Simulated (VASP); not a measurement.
A run of VASP 6.6.1 is set up as follows.

INCAR

```
SYSTEM = BN
PREC = Accurate ; ENCUT = 520
EDIFF = 1E-8 ; ISMEAR = 0
SIGMA = 0.01 ; LREAL = .FALSE.
LASPH = .TRUE. ; NELM = 60
ALGO = Normal ; ISIF = 2
LWAVE = .FALSE. ; LCHARG = .FALSE.
METAGGA = R2SCAN ; LMIXTAU = .TRUE.
LCALCEPS = .TRUE.
```

Contents of KPOINTS:

```
regular mesh
0
G
  10 10 10
  0 0 0
```

POSCAR

```
BN
1.0
    0.0000000000      1.8048254650      1.7687289557
    1.8048254650      0.0000000000      1.7687289557
    1.8048254650      1.8048254650      0.0000000000
B N
1 1
Direct
    0.0000000000      0.0000000000      0.0000000000
    0.2500000000      0.2500000000      0.2500000000
```

Potentials or basis: VASP PAW PBE potentials, release 64 (B, N).

Launch:

```bash
$ cat potpaw_PBE.64/B/POTCAR potpaw_PBE.64/N/POTCAR > POTCAR
$ mpirun -np 1 vasp_std > vasp.out
```

(1) What does it give for the electronic dielectric tensor (diagonal)?

(2) What does it give for the Born charges (mean of the diagonal)?

(3) What does it give for the band gap on the k mesh?

Results:

(1) 4.53, 4.53, 4.44.

(2) B +2.02; N -2.02 e.

(3) 4.63 eV (least direct gap 9.42 eV).

Caveat: the cell differs from its parent crystal (uniaxial z strain -2.0%).

The VASP run behind this (2 atoms in its input) took 18 min (wall time) on one MPI rank of Intel Xeon Platinum 8488C (Sapphire Rapids). The host was shared with other jobs, which can slow a run.
